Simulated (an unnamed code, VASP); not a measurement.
## One calculation of Fe, two programs

```
Fe
1.0
     2.52160    0.00000    0.00000
    -1.26080    2.18377    0.00000
     0.00000    0.00000    4.38743
Fe
2
Direct
  0.33333 0.66667 0.25000
  0.66667 0.33333 0.75000
```

Alike in both runs: functional PBE; k mesh 9 × 9 × 4; occupations gaussian, width 0.1 eV; collinear spin.

The unnamed code relaxed the structure, and its values are those at the end. VASP's run is a single point on that final structure, the one shown.

|  | VASP | unnamed code |
| --- | --- | --- |
| version | VASP 6.6.1 | unnamed code |
| potentials or method | VASP PAW PBE potentials, release 64 (Fe_sv) | scalar-relativistic, plane waves, PAW |
| plane-wave cutoff (eV) | 690 | 420 |
| valence electrons in the cell | 32 | 32 |

|  | VASP | unnamed code | unnamed code less VASP |
| --- | --- | --- | --- |
| gap on the k mesh at the Fermi level (eV) | none | none | - |
| pressure (GPa) | -1.5 | -0.1 | +1.43 |
| net moment per atom (μB) | 2.59 | 2.59 | -0.001 |
| size of the moment on the site where the two differ most (μB) | 2.54 | 2.61 | +0.065 |

Site moments also hang on the region over which each program counts them. A gap of «none» marks a metal or a gap that the smearing closes.
